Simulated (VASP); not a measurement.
# Na (Im-3m) in VASP: single point with PBE

Aim: the single point of Na with PBE.

Program: VASP 6.6.1. These are calculated values, not measurements. Logs are shortened: lines on timing, memory, paths and dates and some standing lists are left out, and cuts for length are marked.

## (1) The cell of the first run

Symmetry: Im-3m, No. 229, cubic system. Conventional cell: a = 4.197 Å, b = 4.197 Å, c = 4.197 Å, α = 90.00°, β = 90.00°, γ = 90.00°. Na (site symmetry m-3m) has 14 Na at 3.63 to 4.20 Å within 4.8 Å.

## (2) Single point, PBE

File POSCAR:

```
Na
1.0
   -2.0983325117      2.0983325117      2.0983325117
    2.0983325117     -2.0983325117      2.0983325117
    2.0983325117      2.0983325117     -2.0983325117
Na
1
Direct
    0.0000000000      0.0000000000      0.0000000000
```

File INCAR.step1:

```
PREC = Accurate
ENCUT = 400
EDIFF = 1E-6
ISMEAR = -1
SIGMA = 0.08
LREAL = False
LASPH = True
NELM = 120
ALGO = Normal
ISIF = 2
LWAVE = False
LCHARG = True
GGA = PE
NBANDS = 10
GGA_COMPAT = False
NEDOS = 2001
LORBIT = 11
```

File KPOINTS.step1:

```
regular mesh
0
Gamma
  13 13 13
```

File INCAR.step2:

```
PREC = Accurate
ENCUT = 400
EDIFF = 1E-6
ISMEAR = -5
SIGMA = 0.08
LREAL = False
LASPH = True
NELM = 120
ALGO = Normal
ISIF = 2
LWAVE = False
LCHARG = False
GGA = PE
LORBIT = 11
NBANDS = 10
NEDOS = 2001
ICHARG = 11
GGA_COMPAT = False
```

File KPOINTS.step2:

```
regular mesh
0
Gamma
  20 20 20
```

Potentials or basis: VASP PAW PBE potentials, release 64 (Na_pv).

Run with:

```console
cat potpaw_PBE.64/Na_pv/POTCAR > POTCAR
cp INCAR.step1 INCAR
cp KPOINTS.step1 KPOINTS
mpirun -np 1 vasp_std > vasp.out
cp INCAR.step2 INCAR
cp KPOINTS.step2 KPOINTS
mpirun -np 1 vasp_std > vasp.out
```

OUTCAR:

```text
PREC = Accurate
   ENCUT = 400
   EDIFF = 1E-6
   ISMEAR = -5
   LREAL = False
   LASPH = True
   NELM = 120
   ISIF = 2
   GGA = PE
   LORBIT = 11
   ICHARG = 11

 ion  position               nearest neighbor table
   1  0.000  0.000  0.000-

  LATTYP: Found a body centered cubic cell.
 ALAT       =     4.1966650234

  Lattice vectors:

 A1 = (  -2.0983325117,   2.0983325117,   2.0983325117)
 A2 = (   2.0983325117,  -2.0983325117,   2.0983325117)
 A3 = (   2.0983325117,   2.0983325117,  -2.0983325117)

Analysis of symmetry for initial positions (statically):
=====================================================================
 Subroutine PRICEL returns:
 Original cell was already a primitive cell.

 Routine SETGRP: Setting up the symmetry group for a
 body centered cubic supercell.

 Subroutine GETGRP returns: Found 48 space group operations
 (whereof 48 operations were pure point group operations)
 out of a pool of 48 trial point group operations.

The static configuration has the point symmetry O_h .

Analysis of symmetry for dynamics (positions and initial velocities):
=====================================================================
 Subroutine PRICEL returns:
 Original cell was already a primitive cell.

 Routine SETGRP: Setting up the symmetry group for a
 body centered cubic supercell.

 Subroutine GETGRP returns: Found 48 space group operations
 (whereof 48 operations were pure point group operations)
 out of a pool of 48 trial point group operations.

The dynamic configuration has the point symmetry O_h .

 Subroutine INISYM returns: Found 48 space group operations
 (whereof 48 operations are pure point group operations),
 and found     1 'primitive' translations

----------------------------------------------------------------------------------------

                                     Primitive cell

  volume of cell :      36.9558

  direct lattice vectors                    reciprocal lattice vectors
    -2.098332512  2.098332512  2.098332512     0.000000000  0.238284446  0.238284446
     2.098332512 -2.098332512  2.098332512     0.238284446  0.000000000  0.238284446
     2.098332512  2.098332512 -2.098332512     0.238284446  0.238284446  0.000000000

  length of vectors
     3.634418521  3.634418521  3.634418521     0.336985095  0.336985095  0.336985095

  position of ions in fractional coordinates (direct lattice)
     0.000000000  0.000000000  0.000000000

  ion indices of the primitive-cell ions
   primitive index   ion index
                 1           1

----------------------------------------------------------------------------------------

 KPOINTS: regular mesh

Automatic generation of k-mesh.
 Grid dimensions read from file:
 generate k-points for:   20   20   20

 Generating k-lattice:

  Cartesian coordinates                     Fractional coordinates (reciprocal lattice)
     0.000000000  0.011914222  0.011914222     0.050000000  0.000000000  0.000000000
     0.011914222  0.000000000  0.011914222     0.000000000  0.050000000  0.000000000
     0.011914222  0.011914222  0.000000000     0.000000000  0.000000000  0.050000000

  Length of vectors
     0.016849255  0.016849255  0.016849255

  Shift w.r.t. Gamma in fractional coordinates (k-lattice)
     0.000000000  0.000000000  0.000000000

 TETIRR: Found   9408 inequivalent tetrahedra from    48000

 Subroutine IBZKPT returns following result:
 ===========================================

 Found    256 irreducible k-points:

 Following reciprocal coordinates:
            Coordinates               Weight
  0.000000  0.000000  0.000000      1.000000
  0.050000  0.000000  0.000000     12.000000
  0.100000  0.000000  0.000000     12.000000
  0.150000  0.000000  0.000000     12.000000
  0.200000  0.000000  0.000000     12.000000
  0.250000  0.000000  0.000000     12.000000
[... 16 lines left out ...]
  0.200000  0.100000  0.000000     48.000000
  0.250000  0.100000  0.000000     48.000000
 [... further k-points ...]
   k-points           NKPTS =    256   k-points in BZ     NKDIM =    256   number of bands    NBANDS=     10
   number of dos      NEDOS =   2001   number of ions     NIONS =      1
   total plane-waves  NPLWV =  13824
   dimension x,y,z NGX =    24 NGY =   24 NGZ =   24
   dimension x,y,z NGXF=    48 NGYF=   48 NGZF=   48
   ions per type =               1
   NGX,Y,Z   is equivalent  to a cutoff of  10.98, 10.98, 10.98 a.u.
   NGXF,Y,Z  is equivalent  to a cutoff of  21.96, 21.96, 21.96 a.u.
 SYSTEM =  unknown system
   PREC   = accura    normal or accurate (medium, high low for compatibility)
   ISTART =      0    job   : 0-new  1-cont  2-samecut
   ICHARG =     11    charge: 1-file 2-atom 10-const
   ISPIN  =      1    spin polarized calculation?
   LNONCOLLINEAR =      F non collinear calculations
   LSORBIT =      F    spin-orbit coupling
   LASPH  =      T    aspherical Exc in radial PAW
   ENCUT  =  400.0 eV  29.40 Ry    5.42 a.u.   5.93  5.93  5.93*2*pi/ulx,y,z
   NELM   =    120;   NELMIN=  2; NELMDL=  0     # of ELM steps
   EDIFF  = 0.1E-05   stopping-criterion for ELM
   LREAL  =      F    real-space projection
   EDIFFG = 0.1E-04   stopping-criterion for IOM
   NSW    =      0    number of steps for IOM
   IBRION =     -1    ionic relax: 0-MD 1-quasi-New 2-CG
   NFREE  =      0    steps in history (QN), initial steepest desc. (CG)
   ISIF   =      2    stress and relaxation
   ISYM   =      2    0-nonsym 1-usesym 2-fastsym
   POTIM  = 0.5000    time-step for ionic-motion
   TEBEG  =    0.0;   TEEND  =   0.0 temperature during run
   PSTRESS=    0.0 pullay stress
   NELECT =       7.0000    total number of electrons
   NUPDOWN=      -1.0000    fix difference up-down
   EMIN   =  10.00;   EMAX   =-10.00  energy-range for DOS
   EFERMI =   0.00;   METHOD = LEGACY
   ISMEAR =    -5;   SIGMA  =   0.08  broadening in eV -4-tet -1-fermi 0-gaus
   EFERMI_NEDOS =   21; number of points for ismear=-14 and -15
   IALGO  =     38    algorithm
   IMIX   =      4    mixing-type and parameters
     AMIX     =   0.40;   BMIX     =  1.00
     AMIX_MAG =   1.60;   BMIX_MAG =  1.00
  volume/ion in A,a.u.               =      36.96       249.39
  Fermi-wavevector in a.u.,A,eV,Ry     =   0.940185  1.776692 12.026834  0.883947
  Thomas-Fermi vector in A             =   2.067571
   LORBIT       =     11    0 simple, 1 ext, 2 COOP (PROOUT), +10 PAW based schemes
   GGA     = PE    functional components
   LHFCALC =     F    Hartree Fock is set to
   AEXX    =    0.0000 exact exchange contribution
   IVDW    =     0    specifies the selected vdW correction
   LEPSILON=     F    determine dielectric tensor
   LRPA    =     F    only Hartree local field effects (RPA)
 non-spin polarized calculation
 Fermi weights with tetrahedron method with Bloechl corrections
  energy-cutoff  :      400.00
  volume of cell :       36.96
 maximum number of plane-waves:       688

 number of electron       6.9999994 magnetization

 Free energy of the ion-electron system (eV)
  ---------------------------------------------------
  ext. energy  EPLUGINS =         0.00000000
  ---------------------------------------------------
  free energy    TOTEN  =        -1.31098836 eV

  energy without entropy =       -1.31098836  energy(sigma->0) =       -1.31098836

 E-fermi :   0.3597     XC(G=0):  -6.5117

 val. band max:        0.3437754982   @ k =   0.3500   0.1000   0.0500
 cond. band min:       0.3477700371   @ k =  -0.3500   0.4000   0.2000
 fundamental gap:      0.0039945389
 Fermi energy:         0.3597412763

 k-point     1 :       0.0000    0.0000    0.0000
  band No.  band energies     occupation
      1     -24.5584      2.00000
      2     -24.5583      2.00000
      3     -24.5583      2.00000
      4      -2.9484      2.00000
      5      12.0885      0.00000
      6      12.0885      0.00000
      7      12.0885      0.00000
      8      13.0913      0.00000
      9      13.0917      0.00000
     10      13.6494      0.00000

 k-point     2 :       0.0500    0.0000    0.0000
  band No.  band energies     occupation
      1     -24.5591      2.00000
      2     -24.5586      2.00000
      3     -24.5583      2.00000
      4      -2.9042      2.00000
      5      11.4260      0.00000
      6      11.7555      0.00000
      7      11.8976      0.00000
      8      12.6296      0.00000
      9      12.6574      0.00000
     10      13.8822      0.00000

 k-point     3 :       0.1000    0.0000    0.0000
  band No.  band energies     occupation
      1     -24.5617      2.00000
      2     -24.5595      2.00000
      3     -24.5582      2.00000
      4      -2.7719      2.00000
      5      10.1475      0.00000
      6      11.1635      0.00000
      7      11.4972      0.00000
      8      12.0158      0.00000
      9      12.4661      0.00000
     10      13.9897      0.00000

 k-point     4 :       0.1500    0.0000    0.0000
  band No.  band energies     occupation
      1     -24.5656      2.00000
      2     -24.5607      2.00000
      3     -24.5581      2.00000
      4      -2.5520      2.00000
      5       8.8365      0.00000
      6      10.5770      0.00000
      7      11.0656      0.00000
      8      11.4561      0.00000
      9      12.2349      0.00000
     10      14.1236      0.00000
[... 222 lines left out ...]
 k-point    22 :       0.1500    0.1000    0.0000
  band No.  band energies     occupation
      1     -24.5726      2.00000
      2     -24.5623      2.00000
      3     -24.5593      2.00000
      4      -2.1152      2.00000
      5       7.6075      0.00000
      6       8.5617      0.00000
      7      10.2995      0.00000
      8      11.6745      0.00000
      9      12.6873      0.00000
     10      13.9033      0.00000

 k-point    23 :       0.2000    0.1000    0.0000
  band No.  band energies     occupation
      1     -24.5775      2.00000
      2     -24.5643      2.00000
      3     -24.5594      2.00000
      4      -1.7252      2.00000
      5       6.4432      0.00000
      6       8.0982      0.00000
      7       9.9111      0.00000
      8      11.3468      0.00000
      9      12.7536      0.00000
     10      13.7596      0.00000

 k-point    24 :       0.2500    0.1000    0.0000
  band No.  band energies     occupation
      1     -24.5824      2.00000
      2     -24.5665      2.00000
      3     -24.5594      2.00000
      4      -1.2525      2.00000
      5       5.3193      0.00000
      6       7.7308      0.00000
      7       9.5852      0.00000
      8      11.0372      0.00000
      9      12.6922      0.00000
     10      13.9004      0.00000

 [... further k-points ...]

------------------------ aborting loop because EDIFF is reached ----------------------------------------

  FORCE on cell =-STRESS in cart. coord.  units (eV):
  Direction    XX          YY          ZZ          XY          YZ          ZX
  --------------------------------------------------------------------------------------
  -------------------------------------------------------------------------------------
  Total       -0.0425438     -0.0425438     -0.0425438      0.0000000      0.0000000     -0.0000000
  in kB       -1.8444356     -1.8444356     -1.8444356      0.0000000      0.0000000     -0.0000000
  external PRESSURE =      -1.8444356 kB  Pullay stress =       0.0000000 kB

 VOLUME and BASIS-vectors are now :
 -----------------------------------------------------------------------------
  energy-cutoff  :      400.00
  volume of cell :       36.96
      direct lattice vectors                 reciprocal lattice vectors
    -2.098332512  2.098332512  2.098332512     0.000000000  0.238284446  0.238284446
     2.098332512 -2.098332512  2.098332512     0.238284446  0.000000000  0.238284446
     2.098332512  2.098332512 -2.098332512     0.238284446  0.238284446  0.000000000

 POSITION                                       TOTAL-FORCE (eV/Angst)
 -----------------------------------------------------------------------------------
      0.00000      0.00000      0.00000         0.000000      0.000000      0.000000
 -----------------------------------------------------------------------------------
    total drift:                               -0.000000      0.000000      0.000000

  FREE ENERGIE OF THE ION-ELECTRON SYSTEM (eV)
  ---------------------------------------------------
  free  energy   TOTEN  =        -1.3109883584 eV

  energy  without entropy=       -1.3109883584  energy(sigma->0) =       -1.31098836

 total charge

# of ion       s       p       d       tot
------------------------------------------
    1        0.098   5.964   0.000   6.062
```

It took 42 s on 1 thread of Intel Xeon 8259CL, shared host; peak memory 0.18 GiB.

Results:

| Quantity | Value |
| --- | --- |
| Valence electrons inside the program's atomic spheres | Na 6.06 |
